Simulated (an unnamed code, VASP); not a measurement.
## One calculation of Ge3Pt, two programs

```xyz
4
Lattice="0.0000 3.1049 3.1049 3.1049 0.0000 3.1049 3.1049 3.1049 0.0000" Properties=species:S:1:pos:R:3 pbc="T T T"
Ge    1.5525    1.5525    1.5525
Ge    4.6574    4.6574    4.6574
Ge    3.1049    3.1049    3.1049
Pt    0.0000    0.0000    0.0000
```

Change from the starting cell: species swapped into the Tc3Ge type (Fm-3m, No. 225).

Alike in both runs: task relaxation of cell and atoms; functional PBE; k mesh 6 × 6 × 6; occupations gaussian, width 0.1 eV; no spin polarisation.

```csv
,VASP,unnamed code
version,VASP 6.6.1,unnamed code
potentials or method,"VASP PAW PBE potentials, release 64 (Ge_d, Pt), cutoff 600 eV","scalar-relativistic, plane waves, PAW"
valence electrons in the cell,52,60
```

|  | VASP | unnamed code | unnamed code less VASP |
| --- | --- | --- | --- |
| gap on the k mesh at the Fermi level, each at its own relaxed structure (eV) | none | none | - |
| relaxed volume (Å³/atom) | 17.63 | 17.59 | -0.032 |
| relaxed cell length with the largest relative difference (Å) | 4.637 | 4.634 | -0.0028 |

A gap of «none» marks a metal or a gap that the smearing closes. VASP's potentials hold 52 valence electrons a cell and the unnamed code's 60, so a difference there can come from the potentials and not from the codes.

Spin-orbit coupling is off throughout. Noted on VASP's run: the volume moved by over 15 %.

Time and hardware:

|  | VASP | unnamed code |
| --- | --- | --- |
| wall time | not given | 26 s |
| run on | 1 core | 1 thread |
| processor | Intel Xeon Platinum 8488C (Sapphire Rapids) | Intel Xeon at 2.5 GHz (Skylake/Cascade Lake) |
| launch command | `mpirun -np 1 vasp_std > vasp.out` | `dft run input.yaml --threads 1 --pin off --max-ram 2560MiB --backend cpu --events-out ev --progress --plain --runs-dir out` |

Each time is that of a single run on a shared host, so it is rough. The unnamed code's time covers its whole relaxation, of 5 steps. The unnamed code was a development build. These times show the scale of the cost.
